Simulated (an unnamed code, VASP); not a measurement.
**One calculation of Al, two programs**

File INCAR:

```
SYSTEM = Al
  PREC = Accurate
  ENCUT = 600
  EDIFF = 1E-7
  ISMEAR = 0
  SIGMA = 0.1
  LREAL = .False.
  LASPH = .True.
  NELM = 100
  ALGO = Fast
  ISIF = 3
  LWAVE = .False.
  LCHARG = .False.
  GGA = PE
  IBRION = 2
  NSW = 90
  EDIFFG = -0.04
```

KPOINTS

```
regular mesh
0
Gamma
  6 6 6
  0 0 0
```

File POSCAR:

```
Al
1.0
    3.2724920100      0.0000000000      0.0000000000
    0.0000000000      3.2724920100      0.0000000000
    0.0000000000      0.0000000000      3.2724920100
Al
3
Direct
    0.0000000000      0.5000000000      0.5000000000
    0.5000000000      0.0000000000      0.5000000000
    0.5000000000      0.5000000000      0.0000000000
```

Input for the unnamed code:

```yaml
crystal:
  lattice:
    - [3.27249201, 0.0, 0.0]
    - [0.0, 3.27249201, 0.0]
    - [0.0, 0.0, 3.27249201]
  atoms:
    - { symbol: Al, position: [0.0, 0.5, 0.5] }
    - { symbol: Al, position: [0.5, 0.0, 0.5] }
    - { symbol: Al, position: [0.5, 0.5, 0.0] }
basis:
  ecutwfc: 420
kpoints:
  mp_grid: { grid: [6, 6, 6] }
hamiltonian:
  xc: pbe
scf:
  occupations: { method: gaussian, width: 0.1 }
  lower_state_search: "off"
output:
  forces: true
  stress: true
  eigenvalues: true
relax:
  adjacent_minimum: "off"
  f_tol: 0.04
  max_steps: 70
  cell: { stress_tol: 0.4 }
```

Alike in both runs: task relaxation of cell and atoms; functional PBE; k mesh 6 × 6 × 6; occupations gaussian, width 0.1 eV; no spin polarisation.

|  | VASP | unnamed code |
| --- | --- | --- |
| version | VASP 6.6.1 | unnamed code |
| potentials or method | VASP PAW PBE potentials, release 64 (Al), cutoff 600 eV | scalar-relativistic, plane waves, PAW |
| valence electrons in the cell | 9 | 9 |

The unnamed code gave:

```
gap on the k mesh at the Fermi level, each at its own relaxed structure (eV) : none
relaxed volume (Å³/atom)                                                     : 19.92
relaxed cell length with the largest relative difference (Å)                 : 3.910
```

What did VASP give for the same quantities?

gap on the k mesh at the Fermi level, each at its own relaxed structure (eV): none; relaxed volume (Å³/atom): 19.93; relaxed cell length with the largest relative difference (Å): 3.910.

A gap of «none» marks a metal or a gap that the smearing closes.

Noted on VASP's run: the volume moved by over 15 %.

How long it took:

- unnamed code: 10 s of wall time on 1 thread of an Arm Neoverse N1, started by `dft run input.yaml --threads 1 --pin off --max-ram 2560MiB --backend cpu --events-out ev --progress --plain --runs-dir out`.

Each time is that of a single run on a shared host, so it is rough. The unnamed code's time covers its whole relaxation, of 9 steps. The unnamed code was a development build.
